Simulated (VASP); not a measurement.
Set up this calculation in VASP 6.6.1, as the native input.

```
Task                   : single point
Functional             : r2SCAN
Dispersion             : rVV10
Potentials or basis    : VASP PAW PBE potentials, release 64 (Ge_d, Se)
Cutoff                 : 550 eV
k mesh                 : 2 × 4 × 4
Occupations            : gaussian, width 0.1 eV
Spin                   : no spin polarisation
Dipole correction      : no
Further INCAR settings : ALGO = Normal; EDIFF = 1e-06; NBANDS = 50
```

The system is GeSe.

```
Ge Se
1.0
    11.17280    0.00000    0.00000
     0.00000    3.95233    0.00000
     0.00000    0.00000    4.50277
Ge Se
4 4
Direct
  0.61879 0.75000 0.37655
  0.88121 0.25000 0.87655
  0.38121 0.25000 0.62345
  0.11879 0.75000 0.12345
  0.14855 0.25000 0.50918
  0.64855 0.25000 0.99082
  0.35145 0.75000 0.00918
  0.85145 0.75000 0.49082
```

One way to write it, as run:

POSCAR

```
GeSe
1.0
   11.1728036300      0.0000000000      0.0000000000
    0.0000000000      3.9523302000      0.0000000000
    0.0000000000      0.0000000000      4.5027650300
Ge Se
4 4
Direct
    0.6187868500      0.7500000000      0.3765543000
    0.8812131500      0.2500000000      0.8765543000
    0.3812131500      0.2500000000      0.6234457000
    0.1187868500      0.7500000000      0.1234457000
    0.1485530300      0.2500000000      0.5091818000
    0.6485530300      0.2500000000      0.9908182000
    0.3514469700      0.7500000000      0.0091818000
    0.8514469700      0.7500000000      0.4908182000
```

INCAR.step1

```
SYSTEM = GeSe
ALGO = Normal
EDIFF = 1E-5
ENCUT = 550
GGA = PE
GGA_COMPAT = .False.
ISMEAR = 0
LASPH = .True.
LCHARG = .False.
LREAL = .False.
LWAVE = .True.
NBANDS = 50
NELM = 120
PREC = Accurate
SIGMA = 0.1
```

INCAR.step2

```
SYSTEM = GeSe
ALGO = Normal
BPARAM = 11.95
CPARAM = 0.0093
EDIFF = 1E-6
ENCUT = 550
GGA_COMPAT = .False.
ISIF = 2
ISMEAR = 0
ISTART = 1
IVDW_NL = 2
LASPH = .True.
LCHARG = .False.
LMIXTAU = .True.
LREAL = .False.
LUSE_VDW = .True.
LWAVE = .False.
METAGGA = R2SCAN
NBANDS = 50
NELM = 120
PREC = Accurate
SIGMA = 0.1
```

KPOINTS

```
k-points
0
Gamma
  2 4 4
  0 0 0
```

Potentials or basis: VASP PAW PBE potentials, release 64 (Ge_d, Se).

Run with:

```bash
$ cat potpaw_PBE.64/Ge_d/POTCAR potpaw_PBE.64/Se/POTCAR > POTCAR
$ cp INCAR.step1 INCAR
$ mpirun -np 1 vasp_std > vasp.out
$ cp INCAR.step2 INCAR
$ mpirun -np 1 vasp_std > vasp.out
```

Results of the run:

The pressure is -4.2 GPa. The largest force is 0.691 eV/Å and the band gap on the k mesh is 1.15 eV.

Caveat: the cell stands under tension; the PAW data sets were made with another functional, which shifts forces and pressure a little.

Run time: 11 min on 1 thread of Oxide Virtual Turin-like Processor, on a shared host, peak memory 0.73 GiB.
